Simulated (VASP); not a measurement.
# Ta4C3 (P4mm) in VASP: notebook

The runs below take Ta4C3 through single point, with PBEsol.

Everything below comes from runs of VASP 6.6.1. Logs are shortened: lines on timing, memory, paths and dates and some standing lists are left out, and cuts for length are marked.

## Step 1: The cell of the first run

It takes space group P4mm (No. 99, tetragonal). Conventional cell: a = 4.403 Å, b = 4.403 Å, c = 4.403 Å, α = 90.00°, β = 90.00°, γ = 90.00°. Ta (site symmetry 4mm) has 4 C at 2.20 Å within 2.9 Å. Ta (site symmetry 2mm) has 4 C at 2.20 Å within 2.9 Å. Ta (site symmetry 4mm) has 6 C at 2.19 to 2.21 Å within 2.9 Å. C (site symmetry 4mm) has 6 Ta at 2.19 to 2.21 Å within 2.9 Å. C (site symmetry 2mm) has 6 Ta at 2.20 Å within 2.9 Å.

## Step 2: Single point, PBEsol (atoms displaced along a vibrational mode)

Contents of INCAR:

```
SYSTEM = Ta4C3
  PREC = Accurate
  ENCUT = 520
  EDIFF = 1E-6
  ISMEAR = 0
  SIGMA = 0.15
  LREAL = .False.
  LASPH = .True.
  NELM = 60
  ALGO = Normal
  ISIF = 2
  LWAVE = .False.
  LCHARG = .True.
  GGA = PS
  LELF = .True.
  LVHAR = .True.
  NBANDS = 37
```

Contents of KPOINTS:

```
regular mesh
0
Gamma
  10 10 10
  0 0 0
```

Contents of POSCAR:

```
Ta4C3
1.0
    4.4026022057      0.0000000000      0.0000000000
    0.0000000000      4.4026022057      0.0000000000
    0.0000000000      0.0000000000      4.4026022057
Ta C
4 3
Direct
   -0.0102212278      0.5000000000      0.5000000000
    0.5026908211      0.0000000000      0.5000000000
    0.5026908211      0.5000000000      0.0000000000
    0.0043917298      0.0000000000      0.0000000000
    0.5019607516      0.0000000000      0.0000000000
    0.0023931388      0.5000000000      0.0000000000
    0.0023931388      0.0000000000      0.5000000000
```

Potentials or basis: VASP PAW PBE potentials, release 64 (Ta_pv, C).

The run is started by

```
$ cat potpaw_PBE.64/Ta_pv/POTCAR potpaw_PBE.64/C/POTCAR > POTCAR
$ mpirun -np 1 vasp_std > vasp.out
```

OUTCAR:

```text
SYSTEM = Ta4C3
   PREC = Accurate
   ENCUT = 520
   EDIFF = 1E-6
   ISMEAR = 0
   LREAL = .False.
   LASPH = .True.
   NELM = 60
   ISIF = 2
   GGA = PS

 ion  position               nearest neighbor table
   1  0.990  0.500  0.500-   6 2.20   7 2.20   6 2.20   7 2.20   3 3.07   2 3.07   2 3.07   3 3.07
                             4 3.11   4 3.11   4 3.11   4 3.11   2 3.15   3 3.15   3 3.15   2 3.15
   2  0.503  0.000  0.500-   7 2.20   5 2.20   5 2.20   7 2.20   1 3.07   1 3.07   4 3.11   4 3.11
                             3 3.11   3 3.11   3 3.11   3 3.11   4 3.12   4 3.12   1 3.15   1 3.15
   3  0.503  0.500  0.000-   6 2.20   5 2.20   5 2.20   6 2.20   1 3.07   1 3.07   4 3.11   4 3.11
                             2 3.11   2 3.11   2 3.11   2 3.11   4 3.12   4 3.12   1 3.15   1 3.15
   4  0.004  0.000  0.000-   5 2.19   6 2.20   7 2.20   7 2.20   6 2.20   5 2.21   3 3.11   3 3.11
                             2 3.11   2 3.11   1 3.11   1 3.11   1 3.11   1 3.11   3 3.12   2 3.12
   5  0.502  0.000  0.000-   4 2.19   3 2.20   2 2.20   2 2.20   3 2.20   4 2.21
   6  0.002  0.500  0.000-   3 2.20   4 2.20   4 2.20   1 2.20   1 2.20   3 2.20
   7  0.002  0.000  0.500-   2 2.20   4 2.20   4 2.20   1 2.20   1 2.20   2 2.20

  LATTYP: Found a simple cubic cell.
 ALAT       =     4.4026022057

  Lattice vectors:

 A1 = (   4.4026022057,   0.0000000000,   0.0000000000)
 A2 = (   0.0000000000,   4.4026022057,   0.0000000000)
 A3 = (   0.0000000000,   0.0000000000,   4.4026022057)

Analysis of symmetry for initial positions (statically):
=====================================================================
 Subroutine PRICEL returns:
 Original cell was already a primitive cell.

 Routine SETGRP: Setting up the symmetry group for a
 simple cubic supercell.

 Subroutine GETGRP returns: Found  8 space group operations
 (whereof  8 operations were pure point group operations)
 out of a pool of 48 trial point group operations.

The static configuration has the point symmetry C_4v.

Analysis of symmetry for dynamics (positions and initial velocities):
=====================================================================
 Subroutine PRICEL returns:
 Original cell was already a primitive cell.

 Routine SETGRP: Setting up the symmetry group for a
 simple cubic supercell.

 Subroutine GETGRP returns: Found  8 space group operations
 (whereof  8 operations were pure point group operations)
 out of a pool of 48 trial point group operations.

The dynamic configuration has the point symmetry C_4v.

 Subroutine INISYM returns: Found  8 space group operations
 (whereof  8 operations are pure point group operations),
 and found     1 'primitive' translations

----------------------------------------------------------------------------------------

                                     Primitive cell

  volume of cell :      85.3352

  direct lattice vectors                    reciprocal lattice vectors
     4.402602206  0.000000000  0.000000000     0.227138395  0.000000000  0.000000000
     0.000000000  4.402602206  0.000000000     0.000000000  0.227138395  0.000000000
     0.000000000  0.000000000  4.402602206     0.000000000  0.000000000  0.227138395

  length of vectors
     4.402602206  4.402602206  4.402602206     0.227138395  0.227138395  0.227138395

  position of ions in fractional coordinates (direct lattice)
     0.989778772  0.500000000  0.500000000
     0.502690821  0.000000000  0.500000000
     0.502690821  0.500000000  0.000000000
     0.004391730  0.000000000  0.000000000
     0.501960752  0.000000000  0.000000000
     0.002393139  0.500000000  0.000000000
     0.002393139  0.000000000  0.500000000

  ion indices of the primitive-cell ions
   primitive index   ion index
                 1           1
                 2           2
                 3           3
                 4           4
                 5           5
                 6           6
                 7           7

----------------------------------------------------------------------------------------

 KPOINTS: regular mesh

Automatic generation of k-mesh.
 Grid dimensions read from file:
 generate k-points for:   10   10   10

 Generating k-lattice:

  Cartesian coordinates                     Fractional coordinates (reciprocal lattice)
     0.022713840  0.000000000  0.000000000     0.100000000  0.000000000  0.000000000
     0.000000000  0.022713840  0.000000000     0.000000000  0.100000000  0.000000000
     0.000000000  0.000000000  0.022713840     0.000000000  0.000000000  0.100000000

  Length of vectors
     0.022713840  0.022713840  0.022713840

  Shift w.r.t. Gamma in fractional coordinates (k-lattice)
     0.000000000  0.000000000  0.000000000

 Subroutine IBZKPT returns following result:
 ===========================================

 Found    126 irreducible k-points:

 Following reciprocal coordinates:
            Coordinates               Weight
  0.000000  0.000000  0.000000      1.000000
  0.100000  0.000000  0.000000      2.000000
  0.000000  0.100000  0.000000      4.000000
  0.200000  0.000000  0.000000      2.000000
  0.000000  0.200000  0.000000      4.000000
  0.300000  0.000000  0.000000      2.000000
[... 16 lines left out ...]
  0.500000  0.100000  0.000000      4.000000
  0.000000  0.500000  0.100000      4.000000
 [... further k-points ...]
   k-points           NKPTS =    126   k-points in BZ     NKDIM =    126   number of bands    NBANDS=     37
   number of dos      NEDOS =    301   number of ions     NIONS =      7
   total plane-waves  NPLWV =  46656
   dimension x,y,z NGX =    36 NGY =   36 NGZ =   36
   dimension x,y,z NGXF=    72 NGYF=   72 NGZF=   72
   ions per type =               4   3
   NGX,Y,Z   is equivalent  to a cutoff of  13.59, 13.59, 13.59 a.u.
   NGXF,Y,Z  is equivalent  to a cutoff of  27.19, 27.19, 27.19 a.u.
 SYSTEM =  Ta4C3
   PREC   = accura    normal or accurate (medium, high low for compatibility)
   ISTART =      0    job   : 0-new  1-cont  2-samecut
   ICHARG =      2    charge: 1-file 2-atom 10-const
   ISPIN  =      1    spin polarized calculation?
   LNONCOLLINEAR =      F non collinear calculations
   LSORBIT =      F    spin-orbit coupling
   LASPH  =      T    aspherical Exc in radial PAW
   ENCUT  =  520.0 eV  38.22 Ry    6.18 a.u.   8.19  8.19  8.19*2*pi/ulx,y,z
   NELM   =     60;   NELMIN=  2; NELMDL= -5     # of ELM steps
   EDIFF  = 0.1E-05   stopping-criterion for ELM
   LREAL  =      F    real-space projection
   EDIFFG = 0.1E-04   stopping-criterion for IOM
   NSW    =      0    number of steps for IOM
   IBRION =     -1    ionic relax: 0-MD 1-quasi-New 2-CG
   NFREE  =      0    steps in history (QN), initial steepest desc. (CG)
   ISIF   =      2    stress and relaxation
   ISYM   =      2    0-nonsym 1-usesym 2-fastsym
   POTIM  = 0.5000    time-step for ionic-motion
   TEBEG  =    0.0;   TEEND  =   0.0 temperature during run
   PSTRESS=    0.0 pullay stress
   NELECT =      56.0000    total number of electrons
   NUPDOWN=      -1.0000    fix difference up-down
   EMIN   =  10.00;   EMAX   =-10.00  energy-range for DOS
   EFERMI =   0.00;   METHOD = LEGACY
   ISMEAR =     0;   SIGMA  =   0.15  broadening in eV -4-tet -1-fermi 0-gaus
   EFERMI_NEDOS =   21; number of points for ismear=-14 and -15
   IALGO  =     38    algorithm
   IMIX   =      4    mixing-type and parameters
     AMIX     =   0.40;   BMIX     =  1.00
     AMIX_MAG =   1.60;   BMIX_MAG =  1.00
  volume/ion in A,a.u.               =      12.19        82.27
  Fermi-wavevector in a.u.,A,eV,Ry     =   1.422639  2.688398 27.536857  2.023902
  Thomas-Fermi vector in A             =   2.543321
   LORBIT       =      0    0 simple, 1 ext, 2 COOP (PROOUT), +10 PAW based schemes
   GGA     = PS    functional components
   LHFCALC =     F    Hartree Fock is set to
   AEXX    =    0.0000 exact exchange contribution
   IVDW    =     0    specifies the selected vdW correction
   LEPSILON=     F    determine dielectric tensor
   LRPA    =     F    only Hartree local field effects (RPA)
 non-spin polarized calculation
 Gauss-broadening in eV      SIGMA  =   0.15
  energy-cutoff  :      520.00
  volume of cell :       85.34
 maximum number of plane-waves:      2325
 NGX is ok and might be reduce to    36

 number of electron      56.0000012 magnetization

 Free energy of the ion-electron system (eV)
  ---------------------------------------------------
  ext. energy  EPLUGINS =         0.00000000
  ---------------------------------------------------
  free energy    TOTEN  =       -82.76809109 eV

  energy without entropy =      -82.72523188  energy(sigma->0) =      -82.74666149

 E-fermi :   7.1949     XC(G=0): -13.1096

 val. band max:        7.1942961172   @ k =   0.0000   0.1000   0.0000
 cond. band min:       7.2008016657   @ k =   0.0000   0.1000   0.0000
 fundamental gap:      0.0065055485
 Fermi energy:         7.1948610748

 k-point     1 :       0.0000    0.0000    0.0000
  band No.  band energies     occupation
      1     -28.0498      2.00000
      2     -28.0490      2.00000
      3     -28.0490      2.00000
      4     -27.3848      2.00000
      5     -27.3848      2.00000
      6     -27.3844      2.00000
[... 29 lines left out ...]
     36      11.0306      0.00000
     37      11.9402      0.00000

 k-point     2 :       0.1000    0.0000    0.0000
  band No.  band energies     occupation
      1     -28.0435      2.00000
      2     -28.0435      2.00000
      3     -28.0416      2.00000
      4     -27.3856      2.00000
      5     -27.3848      2.00000
      6     -27.3848      2.00000
[... 29 lines left out ...]
     36      11.2984      0.00000
     37      11.9101      0.00000
[... 838 lines left out ...]
     36      10.5546      0.00000
     37      11.2582      0.00000

 k-point    24 :       0.0000    0.5000    0.1000
  band No.  band energies     occupation
      1     -27.9927      2.00000
      2     -27.9835      2.00000
      3     -27.9617      2.00000
      4     -27.4301      2.00000
      5     -27.4091      2.00000
      6     -27.3948      2.00000
[... 29 lines left out ...]
     36      10.5621      0.00000
     37      11.2291      0.00000

 [... further k-points ...]

------------------------ aborting loop because EDIFF is reached ----------------------------------------

  FORCE on cell =-STRESS in cart. coord.  units (eV):
  Direction    XX          YY          ZZ          XY          YZ          ZX
  --------------------------------------------------------------------------------------
  -------------------------------------------------------------------------------------
  Total        0.3960543      0.4325830      0.4325830      0.0000000      0.0000000      0.0000000
  in kB        7.4359585      8.1217891      8.1217891      0.0000000      0.0000000      0.0000000
  external PRESSURE =       7.8931789 kB  Pullay stress =       0.0000000 kB

 VOLUME and BASIS-vectors are now :
 -----------------------------------------------------------------------------
  energy-cutoff  :      520.00
  volume of cell :       85.34
      direct lattice vectors                 reciprocal lattice vectors
     4.402602206  0.000000000  0.000000000     0.227138395  0.000000000  0.000000000
     0.000000000  4.402602206  0.000000000     0.000000000  0.227138395  0.000000000
     0.000000000  0.000000000  4.402602206     0.000000000  0.000000000  0.227138395

 POSITION                                       TOTAL-FORCE (eV/Angst)
 -----------------------------------------------------------------------------------
      4.35760      2.20130      2.20130         0.359249      0.000000     -0.000000
      2.21315      0.00000      2.20130        -0.095086      0.000000     -0.000000
      2.21315      2.20130      0.00000        -0.095086      0.000000     -0.000000
      0.01934      0.00000      0.00000        -0.158115     -0.000000      0.000000
      2.20993      0.00000      0.00000        -0.002348     -0.000000     -0.000000
      0.01054      2.20130      0.00000        -0.004308     -0.000000      0.000000
      0.01054      0.00000      2.20130        -0.004308     -0.000000      0.000000
 -----------------------------------------------------------------------------------
    total drift:                               -0.001044     -0.000000      0.000000

  FREE ENERGIE OF THE ION-ELECTRON SYSTEM (eV)
  ---------------------------------------------------
  free  energy   TOTEN  =       -82.7680910904 eV

  energy  without entropy=      -82.7252318835  energy(sigma->0) =      -82.74666149
```

It took 4.8 min on 1 thread of Intel Xeon Platinum 8488C (Sapphire Rapids), shared host; peak memory 0.42 GiB.

What came out:

| Item | Value |
| --- | --- |
| Free energy | -82.7681 eV |
| Pressure | 0.8 GPa |
| Largest force | 0.359 eV/Å |
| Band gap on the k mesh | zero (bands 28 and 29 overlap by 1.00 eV) |

Forces on the atoms (eV/Å):
```
Ta   0.359  0.000  0.000
Ta  -0.095  0.000  0.000
Ta  -0.095  0.000  0.000
Ta  -0.158  0.000  0.000
C   -0.002  0.000  0.000
C   -0.004  0.000  0.000
C   -0.004  0.000  0.000
```

Levels at points of the mesh, in eV from the Fermi level:
| k point | band 25 | band 26 | band 27 | band 28 | band 29 | band 30 | band 31 | band 32 |
| --- | --- | --- | --- | --- | --- | --- | --- | --- |
| (0.00, 0.00, 0.00) | -1.27 | -0.56 | -0.56 | -0.55 | -0.55 | -0.52 | -0.52 | 1.44 |
| (0.50, 0.00, 0.00) | -2.21 | -1.92 | -1.92 | 0.26 | 0.26 | 0.85 | 2.03 | 2.43 |
| (0.00, 0.50, 0.00) | -2.20 | -1.91 | -1.91 | 0.28 | 0.28 | 0.82 | 2.02 | 2.42 |
| (0.50, 0.50, 0.00) | -1.77 | -1.73 | -0.36 | -0.34 | 1.74 | 1.78 | 1.82 | 2.12 |
| (0.00, 0.50, 0.50) | -1.83 | -1.66 | -0.36 | -0.36 | 1.75 | 1.80 | 1.80 | 2.10 |
| (0.50, 0.50, 0.50) | -1.09 | -1.09 | -1.07 | -0.03 | 3.39 | 3.40 | 3.40 | 3.45 |

Caveat: the cell differs from its parent crystal (atoms displaced along a vibrational mode); the PAW data sets were made with another functional, which shifts forces and pressure a little; spin-orbit coupling is left out, which moves the levels of the heavy elements.

(Part 1 of 2 ends here.)
